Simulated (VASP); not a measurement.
Write the native input for VASP 6.6.1 that does the following.

- Task: relaxation of cell and atoms
- Functional: PBE
- Potentials or basis: VASP PAW PBE potentials, release 64 (Al, N)
- Cutoff: 600 eV
- k mesh: 6 × 6 × 6
- Occupations: gaussian, width 0.2 eV
- Spin: no spin polarisation
- Dipole correction: no
- Further INCAR settings: ALGO = Normal; EDIFF = 1e-07; IBRION = 2; EDIFFG = -0.08; NSW = 36; ISIF = 3

The structure of Al3N lies in POSCAR:

```
Al3N
1.0
   -2.4932441200      2.4932441200      2.4932441200
    2.4932441200     -2.4932441200      2.4932441200
    2.4932441200      2.4932441200     -2.4932441200
Al N
3 1
Direct
    0.0000000000      0.5000000000      0.5000000000
    0.5000000000      0.0000000000      0.5000000000
    0.5000000000      0.5000000000      0.0000000000
    0.0000000000      0.0000000000      0.0000000000
```

The cell was generated, and may not be a known phase.

The input as run:

INCAR

```
SYSTEM = Al3N
ALGO = Normal ; EDIFF = 1E-7
EDIFFG = -0.08 ; ENCUT = 600
GGA = PE ; GGA_COMPAT = .False.
IBRION = 2 ; ISIF = 3
ISMEAR = 0 ; LASPH = .True.
LCHARG = .False. ; LREAL = .False.
LWAVE = .False. ; NELM = 120
NELMIN = 4 ; NSW = 36
PREC = Accurate ; SIGMA = 0.2
```

KPOINTS

```
k-points
0
Gamma
  6 6 6
  0 0 0
```

Potentials or basis: VASP PAW PBE potentials, release 64 (Al, N).

The run is started by

```bash
$ cat potpaw_PBE.64/Al/POTCAR potpaw_PBE.64/N/POTCAR > POTCAR
$ mpirun -np 1 vasp_std > vasp.out
```

Results of the run:

```yaml
Pressure_after_relaxing: 0.3 GPa
Band_gap_on_the_k_mesh: zero (bands 7 and 8 overlap by 1.63 eV)
```

Caveat: the relaxation stopped at its first step, so nothing moved.

It took 16 s on 1 thread of Intel Xeon 8481C, on a shared host, peak memory 0.2 GiB.
